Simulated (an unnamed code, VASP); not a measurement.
Two plane-wave programs on Ru

```
CELL_PARAMETERS angstrom
2.72342 0.00000 0.00000
-1.36171 2.35855 0.00000
0.00000 0.00000 8.74297
ATOMIC_POSITIONS crystal
Ru 0.00000 0.00000 0.00000
Ru 0.00000 0.00000 0.50000
Ru 0.33333 0.66667 0.25000
Ru 0.66667 0.33333 0.75000
```

Alike in both runs: functional RPBE; k mesh 13 × 13 × 4; occupations fermi-dirac, width 0.1 eV; no spin polarisation.

The unnamed code relaxed the structure, and its values are those at the end. VASP's run is a single point on that final structure, the one shown.

|  | VASP | unnamed code |
| --- | --- | --- |
| version | VASP 6.6.1 | unnamed code |
| potentials or method | VASP PAW PBE potentials, release 64 (Ru_pv) | plane waves (420 eV) with PAW, scalar-relativistic |
| plane-wave cutoff (eV) | 520 | 420 |
| valence electrons in the cell | 56 | 64 |

|  | VASP | unnamed code | unnamed code less VASP |
| --- | --- | --- | --- |
| pressure (GPa) | -0.1 | 0.0 | +0.05 |

VASP's potentials were made for PBE, not for RPBE. With one functional, cell and mesh, what is left measures potentials, basis and numerics. VASP's potentials hold 56 valence electrons a cell and the unnamed code's 64, so a difference there can come from the potentials and not from the codes.
